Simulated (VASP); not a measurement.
## Ti: single point with PBE

Crystal: Ti.

```
Ti
1.0
    -2.05586   -2.05586    0.00000
     2.05586   -2.05586    0.00000
    -0.82234   -0.82234   12.68515
Ti
6
Direct
  0.64346 0.00000 0.89136
  0.46759 0.50000 0.08102
  0.90277 0.00000 0.24309
  0.33794 0.50000 0.40515
  0.77311 0.00000 0.56722
  0.20828 0.50000 0.72929
```

This cell differs from its parent crystal: the part above a cut slid along it.

```yaml
Program: VASP 6.6.1
Task: single point
Functional: PBE
Potentials_or_basis: VASP PAW PBE potentials, release 64 (Ti_sv)
Cutoff: 520 eV
k_mesh: 15 × 15 × 4
Occupations: gaussian, width 0.15 eV
Spin: no spin polarisation
Dipole_correction: no
Further_INCAR_settings: ALGO = Fast; EDIFF = 1e-06; NBANDS = 45
```

| Property | Result |
| --- | --- |
| Pressure | -1.9 GPa |
| Largest force | 0.458 eV/Å |
| Band gap on the k mesh | zero (bands 36 and 37 overlap by 0.88 eV) |

Forces in eV/Å, atoms in the order of the input:
```
Ti  -0.211 -0.211 -0.348
Ti   0.211  0.211  0.348
Ti  -0.040 -0.040 -0.166
Ti   0.005  0.005  0.023
Ti  -0.005 -0.005 -0.023
Ti   0.040  0.040  0.166
```

Stress tensor (GPa, compression positive):
```
-3.00 -0.52  0.41
-0.52 -3.00  0.41
 0.41  0.41  0.29
```

Levels at points of the mesh, in eV from the Fermi level:
```tsv
k point	band 34	band 35	band 36	band 37	band 38	band 39
(0.00, 0.00, 0.00)	-0.40	0.23	0.36	0.75	0.84	1.00
(0.00, 0.00, 0.50)	-0.31	0.06	0.57	0.69	0.94	0.95
```

It took 60 min on 1 thread of Intel(R) Xeon(R) Platinum 8559C (Emerald Rapids) (shared host), peak memory 0.82 GiB.

Caveat: the cell differs from its parent crystal (the part above a cut slid along it).
